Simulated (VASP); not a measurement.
# PbS (Fm-3m) in VASP: single point with PBE

Aim: the single point of PbS with PBE.

All numbers are computed with VASP 6.6.1; they aren't measurements. Logs are shortened: lines on timing, memory, paths and dates and some standing lists are left out, and cuts for length are marked.

## Step 1: The cell of the first run

Symmetry: Fm-3m, No. 225, cubic system. Conventional cell: a = 5.943 Å, b = 5.943 Å, c = 5.943 Å, α = 90.00°, β = 90.00°, γ = 90.00°. Pb (site symmetry m-3m) has 6 S at 2.97 Å within 3.9 Å. S (site symmetry m-3m) has 6 Pb at 2.97 Å within 3.9 Å.

## Step 2: Single point, PBE

File INCAR:

```
SYSTEM = PbS
ALGO = Normal
EDIFF = 1E-6
ENCUT = 500
GGA = PE
GGA_COMPAT = .FALSE.
ISIF = 2
ISMEAR = 0
LASPH = .TRUE.
LCHARG = .FALSE.
LREAL = .FALSE.
LWAVE = .FALSE.
NBANDS = 17
NELM = 120
PREC = Accurate
SIGMA = 0.02
```

File KPOINTS:

```
k-points
0
G
  10 10 10
  0 0 0
```

File POSCAR:

```
PbS
1.0
    0.0000000000      2.9712705572      2.9712705572
    2.9712705572      0.0000000000      2.9712705572
    2.9712705572      2.9712705572      0.0000000000
Pb S
1 1
Direct
    0.0000000000      0.0000000000      0.0000000000
    0.5000000000      0.5000000000      0.5000000000
```

Potentials or basis: VASP PAW PBE potentials, release 64 (Pb_d, S).

Command:

```
cat potpaw_PBE.64/Pb_d/POTCAR potpaw_PBE.64/S/POTCAR > POTCAR
mpirun -np 1 vasp_std > vasp.out
```

OUTCAR:

```text
SYSTEM = PbS
   EDIFF = 1E-6
   ENCUT = 500
   GGA = PE
   ISIF = 2
   ISMEAR = 0
   LASPH = .TRUE.
   LREAL = .FALSE.
   NELM = 120
   PREC = Accurate

 ion  position               nearest neighbor table
   1  0.000  0.000  0.000-   2 2.97   2 2.97   2 2.97   2 2.97   2 2.97   2 2.97
   2  0.500  0.500  0.500-   1 2.97   1 2.97   1 2.97   1 2.97   1 2.97   1 2.97

  LATTYP: Found a face centered cubic cell.
 ALAT       =     5.9425411144

  Lattice vectors:

 A1 = (   0.0000000000,   2.9712705572,   2.9712705572)
 A2 = (   2.9712705572,   0.0000000000,   2.9712705572)
 A3 = (   2.9712705572,   2.9712705572,   0.0000000000)

Analysis of symmetry for initial positions (statically):
=====================================================================
 Subroutine PRICEL returns:
 Original cell was already a primitive cell.

 Routine SETGRP: Setting up the symmetry group for a
 face centered cubic supercell.

 Subroutine GETGRP returns: Found 48 space group operations
 (whereof 48 operations were pure point group operations)
 out of a pool of 48 trial point group operations.

The static configuration has the point symmetry O_h .

Analysis of symmetry for dynamics (positions and initial velocities):
=====================================================================
 Subroutine PRICEL returns:
 Original cell was already a primitive cell.

 Routine SETGRP: Setting up the symmetry group for a
 face centered cubic supercell.

 Subroutine GETGRP returns: Found 48 space group operations
 (whereof 48 operations were pure point group operations)
 out of a pool of 48 trial point group operations.

The dynamic configuration has the point symmetry O_h .

 Subroutine INISYM returns: Found 48 space group operations
 (whereof 48 operations are pure point group operations),
 and found     1 'primitive' translations

----------------------------------------------------------------------------------------

                                     Primitive cell

  volume of cell :      52.4634

  direct lattice vectors                    reciprocal lattice vectors
     0.000000000  2.971270557  2.971270557    -0.168278179  0.168278179  0.168278179
     2.971270557  0.000000000  2.971270557     0.168278179 -0.168278179  0.168278179
     2.971270557  2.971270557  0.000000000     0.168278179  0.168278179 -0.168278179

  length of vectors
     4.202011119  4.202011119  4.202011119     0.291466357  0.291466357  0.291466357

  position of ions in fractional coordinates (direct lattice)
     0.000000000  0.000000000  0.000000000
     0.500000000  0.500000000  0.500000000

  ion indices of the primitive-cell ions
   primitive index   ion index
                 1           1
                 2           2

----------------------------------------------------------------------------------------

 KPOINTS: k-points

Automatic generation of k-mesh.
 Grid dimensions read from file:
 generate k-points for:   10   10   10

 Generating k-lattice:

  Cartesian coordinates                     Fractional coordinates (reciprocal lattice)
    -0.016827818  0.016827818  0.016827818     0.100000000  0.000000000  0.000000000
     0.016827818 -0.016827818  0.016827818     0.000000000  0.100000000  0.000000000
     0.016827818  0.016827818 -0.016827818     0.000000000  0.000000000  0.100000000

  Length of vectors
     0.029146636  0.029146636  0.029146636

  Shift w.r.t. Gamma in fractional coordinates (k-lattice)
     0.000000000  0.000000000  0.000000000

 Subroutine IBZKPT returns following result:
 ===========================================

 Found     47 irreducible k-points:

 Following reciprocal coordinates:
            Coordinates               Weight
  0.000000  0.000000  0.000000      1.000000
  0.100000  0.000000  0.000000      8.000000
  0.200000  0.000000  0.000000      8.000000
  0.300000  0.000000  0.000000      8.000000
  0.400000  0.000000  0.000000      8.000000
  0.500000  0.000000  0.000000      4.000000
[... 16 lines left out ...]
  0.300000  0.300000  0.000000      6.000000
  0.400000  0.300000  0.000000     24.000000
 [... further k-points ...]
   k-points           NKPTS =     47   k-points in BZ     NKDIM =     47   number of bands    NBANDS=     17
   number of dos      NEDOS =    301   number of ions     NIONS =      2
   total plane-waves  NPLWV =  32768
   dimension x,y,z NGX =    32 NGY =   32 NGZ =   32
   dimension x,y,z NGXF=    64 NGYF=   64 NGZF=   64
   ions per type =               1   1
   NGX,Y,Z   is equivalent  to a cutoff of  12.66, 12.66, 12.66 a.u.
   NGXF,Y,Z  is equivalent  to a cutoff of  25.32, 25.32, 25.32 a.u.
 SYSTEM =  PbS
   PREC   = accura    normal or accurate (medium, high low for compatibility)
   ISTART =      0    job   : 0-new  1-cont  2-samecut
   ICHARG =      2    charge: 1-file 2-atom 10-const
   ISPIN  =      1    spin polarized calculation?
   LNONCOLLINEAR =      F non collinear calculations
   LSORBIT =      F    spin-orbit coupling
   LASPH  =      T    aspherical Exc in radial PAW
   ENCUT  =  500.0 eV  36.75 Ry    6.06 a.u.   7.66  7.66  7.66*2*pi/ulx,y,z
   NELM   =    120;   NELMIN=  2; NELMDL= -5     # of ELM steps
   EDIFF  = 0.1E-05   stopping-criterion for ELM
   LREAL  =      F    real-space projection
   EDIFFG = 0.1E-04   stopping-criterion for IOM
   NSW    =      0    number of steps for IOM
   IBRION =     -1    ionic relax: 0-MD 1-quasi-New 2-CG
   NFREE  =      0    steps in history (QN), initial steepest desc. (CG)
   ISIF   =      2    stress and relaxation
   ISYM   =      2    0-nonsym 1-usesym 2-fastsym
   POTIM  = 0.5000    time-step for ionic-motion
   TEBEG  =    0.0;   TEEND  =   0.0 temperature during run
   PSTRESS=    0.0 pullay stress
   NELECT =      20.0000    total number of electrons
   NUPDOWN=      -1.0000    fix difference up-down
   EMIN   =  10.00;   EMAX   =-10.00  energy-range for DOS
   EFERMI =   0.00;   METHOD = LEGACY
   ISMEAR =     0;   SIGMA  =   0.02  broadening in eV -4-tet -1-fermi 0-gaus
   EFERMI_NEDOS =   21; number of points for ismear=-14 and -15
   IALGO  =     38    algorithm
   IMIX   =      4    mixing-type and parameters
     AMIX     =   0.40;   BMIX     =  1.00
     AMIX_MAG =   1.60;   BMIX_MAG =  1.00
  volume/ion in A,a.u.               =      26.23       177.02
  Fermi-wavevector in a.u.,A,eV,Ry     =   1.187042  2.243183 19.171533  1.409068
  Thomas-Fermi vector in A             =   2.323201
   LORBIT       =      0    0 simple, 1 ext, 2 COOP (PROOUT), +10 PAW based schemes
   GGA     = PE    functional components
   LHFCALC =     F    Hartree Fock is set to
   AEXX    =    0.0000 exact exchange contribution
   IVDW    =     0    specifies the selected vdW correction
   LEPSILON=     F    determine dielectric tensor
   LRPA    =     F    only Hartree local field effects (RPA)
 non-spin polarized calculation
 Gauss-broadening in eV      SIGMA  =   0.02
  energy-cutoff  :      500.00
  volume of cell :       52.46
 maximum number of plane-waves:      1363
   NGX = 15   NGY = 15   NGZ = 15

 number of electron      19.9999999 magnetization

 Free energy of the ion-electron system (eV)
  ---------------------------------------------------
  ext. energy  EPLUGINS =         0.00000000
  ---------------------------------------------------
  free energy    TOTEN  =        -8.75927244 eV

  energy without entropy =       -8.75927244  energy(sigma->0) =       -8.75927244

 E-fermi :   5.8644     XC(G=0):  -9.6559

 val. band max:        5.7440176519   @ k =   0.5000   0.0000   0.0000
 cond. band min:       6.1281808712   @ k =   0.5000   0.0000   0.0000
 fundamental gap:      0.3841632193
 Fermi energy:         5.8643950340

 k-point     1 :       0.0000    0.0000    0.0000
  band No.  band energies     occupation
      1     -11.0662      2.00000
      2     -11.0662      2.00000
      3     -11.0662      2.00000
      4     -11.0495      2.00000
      5     -11.0495      2.00000
      6      -7.7973      2.00000
[... 9 lines left out ...]
     16      12.4942      0.00000
     17      14.4240      0.00000

 k-point     2 :       0.1000    0.0000    0.0000
  band No.  band energies     occupation
      1     -11.0656      2.00000
      2     -11.0638      2.00000
      3     -11.0638      2.00000
      4     -11.0504      2.00000
      5     -11.0504      2.00000
      6      -7.7124      2.00000
[... 9 lines left out ...]
     16      12.7446      0.00000
     17      15.2555      0.00000

 k-point     3 :       0.2000    0.0000    0.0000
  band No.  band energies     occupation
      1     -11.0651      2.00000
      2     -11.0651      2.00000
      3     -11.0646      2.00000
      4     -11.0453      2.00000
      5     -11.0453      2.00000
      6      -7.4689      2.00000
[... 9 lines left out ...]
     16      13.3196      0.00000
     17      16.8065      0.00000

 k-point     4 :       0.3000    0.0000    0.0000
  band No.  band energies     occupation
      1     -11.0729      2.00000
      2     -11.0729      2.00000
      3     -11.0636      2.00000
      4     -11.0329      2.00000
      5     -11.0329      2.00000
      6      -7.1097      2.00000
[... 9 lines left out ...]
     16      14.1652      0.00000
     17      18.0980      0.00000

 k-point     5 :       0.4000    0.0000    0.0000
  band No.  band energies     occupation
      1     -11.0799      2.00000
      2     -11.0799      2.00000
      3     -11.0630      2.00000
      4     -11.0221      2.00000
      5     -11.0221      2.00000
      6      -6.7413      2.00000
[... 9 lines left out ...]
     16      15.1971      0.00000
     17      17.1925      0.00000

 k-point     6 :       0.5000    0.0000    0.0000
  band No.  band energies     occupation
      1     -11.0827      2.00000
      2     -11.0827      2.00000
      3     -11.0629      2.00000
      4     -11.0179      2.00000
      5     -11.0179      2.00000
      6      -6.5694      2.00000
[... 9 lines left out ...]
     16      15.8812      0.00000
     17      16.2855      0.00000

 k-point     7 :       0.1000    0.1000    0.0000
  band No.  band energies     occupation
      1     -11.0685      2.00000
      2     -11.0607      2.00000
      3     -11.0607      2.00000
      4     -11.0568      2.00000
      5     -11.0471      2.00000
      6      -7.6831      2.00000
[... 9 lines left out ...]
     16      13.2788      0.00000
     17      14.9917      0.00000

 k-point     8 :       0.2000    0.1000    0.0000
  band No.  band energies     occupation
      1     -11.0697      2.00000
      2     -11.0666      2.00000
      3     -11.0579      2.00000
      4     -11.0529      2.00000
      5     -11.0420      2.00000
      6      -7.4900      2.00000
[... 9 lines left out ...]
     16      13.8988      0.00000
     17      15.8397      0.00000
[... 203 lines left out ...]
      1     -11.1179      2.00000
      2     -11.0612      2.00000
      3     -11.0612      2.00000
      4     -11.0321      2.00000
      5     -11.0154      2.00000
      6      -6.4393      2.00000
[... 9 lines left out ...]
     16      16.2777      0.00000
     17      16.8051      0.00000

 k-point    20 :      -0.4000    0.2000    0.0000
  band No.  band energies     occupation
      1     -11.1103      2.00000
      2     -11.0663      2.00000
      3     -11.0533      2.00000
      4     -11.0338      2.00000
      5     -11.0210      2.00000
      6      -6.3955      2.00000
[... 9 lines left out ...]
     16      15.2043      0.00000
     17      17.4919      0.00000

 k-point    21 :      -0.3000    0.2000    0.0000
  band No.  band energies     occupation
      1     -11.0956      2.00000
      2     -11.0679      2.00000
      3     -11.0537      2.00000
      4     -11.0329      2.00000
      5     -11.0325      2.00000
      6      -6.6296      2.00000
[... 9 lines left out ...]
     16      15.7006      0.00000
     17      16.8425      0.00000

 k-point    22 :      -0.2000    0.2000    0.0000
  band No.  band energies     occupation
      1     -11.0793      2.00000
      2     -11.0666      2.00000
      3     -11.0597      2.00000
      4     -11.0442      2.00000
      5     -11.0321      2.00000
      6      -6.9796      2.00000
[... 9 lines left out ...]
     16      15.6310      0.00000
     17      16.0116      0.00000

 k-point    23 :       0.3000    0.3000    0.0000
  band No.  band energies     occupation
      1     -11.1317      2.00000
      2     -11.0824      2.00000
      3     -11.0329      2.00000
      4     -11.0278      2.00000
      5     -11.0278      2.00000
      6      -6.8503      2.00000
[... 9 lines left out ...]
     16      16.3168      0.00000
     17      16.6247      0.00000

 k-point    24 :       0.4000    0.3000    0.0000
  band No.  band energies     occupation
      1     -11.1517      2.00000
      2     -11.0823      2.00000
      3     -11.0358      2.00000
      4     -11.0215      2.00000
      5     -11.0166      2.00000
      6      -6.5627      2.00000
[... 9 lines left out ...]
     16      16.7695      0.00000
     17      17.3942      0.00000

 [... further k-points ...]

------------------------ aborting loop because EDIFF is reached ----------------------------------------

  FORCE on cell =-STRESS in cart. coord.  units (eV):
  Direction    XX          YY          ZZ          XY          YZ          ZX
  --------------------------------------------------------------------------------------
  -------------------------------------------------------------------------------------
  Total        0.5923750      0.5923750      0.5923750      0.0000000     -0.0000000      0.0000000
  in kB       18.0905051     18.0905051     18.0905051      0.0000000     -0.0000000      0.0000000
  external PRESSURE =      18.0905051 kB  Pullay stress =       0.0000000 kB

 VOLUME and BASIS-vectors are now :
 -----------------------------------------------------------------------------
  energy-cutoff  :      500.00
  volume of cell :       52.46
      direct lattice vectors                 reciprocal lattice vectors
     0.000000000  2.971270557  2.971270557    -0.168278179  0.168278179  0.168278179
     2.971270557  0.000000000  2.971270557     0.168278179 -0.168278179  0.168278179
     2.971270557  2.971270557  0.000000000     0.168278179  0.168278179 -0.168278179

 POSITION                                       TOTAL-FORCE (eV/Angst)
 -----------------------------------------------------------------------------------
      0.00000      0.00000      0.00000        -0.000000      0.000000      0.000000
      2.97127      2.97127      2.97127         0.000000     -0.000000     -0.000000
 -----------------------------------------------------------------------------------
    total drift:                                0.000000     -0.000000     -0.000000

  FREE ENERGIE OF THE ION-ELECTRON SYSTEM (eV)
  ---------------------------------------------------
  free  energy   TOTEN  =        -8.7592724385 eV

  energy  without entropy=       -8.7592724385  energy(sigma->0) =       -8.75927244
```

It took 19 s on 1 thread of Intel Xeon 8481C, shared host; peak memory 0.19 GiB.

Results:

```yaml
Free_energy: -8.7593 eV
Pressure: 1.8 GPa
Band_gap_on_the_k_mesh: 0.38 eV
```

Levels at points of the mesh, in eV from the valence-band top:
```csv
k point,band 6,band 7,band 8,band 9,band 10,band 11,band 12,band 13,band 14,band 15
"(0.00, 0.00, 0.00)",-13.54,-6.04,-2.14,-2.14,-2.14,5.20,5.20,5.20,6.75,6.75
"(0.50, 0.00, 0.00)",-12.31,-8.81,-1.75,-1.75,0.00,0.38,1.98,1.98,8.66,10.14
"(0.50, 0.50, 0.00)",-11.89,-7.19,-5.14,-3.40,-3.40,3.89,5.56,5.67,5.67,11.17
```

Caveat: spin-orbit coupling is left out, which moves the levels of the heavy elements.
